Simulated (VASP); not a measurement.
CdTe:

```
Cd Te
1.0
     0.00000    3.28211    3.28211
     3.28211    0.00000    3.28211
     3.28211    3.28211    0.00000
Cd Te
1 1
Direct
  0.00000 0.00000 0.00000
  0.75000 0.75000 0.75000
```

| Item | Value |
| --- | --- |
| Program | VASP 6.6.1 |
| Task | relaxation of cell and atoms |
| Functional | LDA |
| Potentials or basis | VASP PAW LDA potentials, release 64 (Cd, Te) |
| Cutoff | 500 eV |
| k mesh | 10 × 10 × 10 |
| Occupations | gaussian, width 0.02 eV |
| Spin | no spin polarisation |

At the start: pressure -2.6 GPa; volume 35.36 Å³/atom.

Question: How do energy, volume and symmetry change on relaxing?

Answer: Over 3 steps the energy falls by 19.5 meV/atom and the volume is 33.09 Å³/atom (-6.4 %); space group F-43m (No. 216, to 0.1 Å) before and after.

The path:
```csv
step,energy change (eV),largest force (eV/Å),pressure (GPa),volume (Å³)
1,0.0000,0.0000,-2.60,70.71
2,-0.0359,0.0000,0.87,64.99
3,-0.0391,0.0000,0.00,66.18
```

Final structure:
```xyz
2
Lattice="0.0000 3.2105 3.2105 3.2105 0.0000 3.2105 3.2105 3.2105 0.0000" Properties=species:S:1:pos:R:3 pbc="T T T"
Cd    0.0000    0.0000    0.0000
Te    4.8157    4.8157    4.8157
```

The LDA cell relaxation behind this (2 atoms in its input) needed 2.9 min of wall time on one MPI rank of Intel Xeon (Emerald Rapids). The command was `mpirun -np 1 vasp_std > vasp.out`. The host was shared with other jobs, which can slow a run.
